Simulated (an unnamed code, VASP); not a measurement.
Ta: VASP beside the unnamed code

```
CELL_PARAMETERS angstrom
-1.64909 1.64909 1.64909
1.64909 -1.64909 1.64909
1.64909 1.64909 -1.64909
ATOMIC_POSITIONS crystal
Ta 0.00000 0.00000 0.00000
```

Alike in both runs: task single point; functional LDA; k mesh 22 × 22 × 22; occupations fermi-dirac, width 0.1 eV; no spin polarisation.

|  | VASP | unnamed code |
| --- | --- | --- |
| version | VASP 6.6.1 | unnamed code |
| potentials or method | VASP PAW LDA potentials, release 64 (Ta_pv), cutoff 520 eV | plane waves (420 eV) with PAW, scalar-relativistic |
| valence electrons in the cell | 11 | 13 |

```tsv
	VASP	unnamed code	unnamed code less VASP
pressure (GPa)	-7.4	-8.1	-0.71
```

LDA's correlation is that of Perdew and Zunger in VASP and of Perdew and Wang (1992) in the unnamed code. VASP's potentials hold 11 valence electrons a cell and the unnamed code's 13, so a difference there can come from the potentials and not from the codes.

Neither program's run includes spin-orbit coupling.
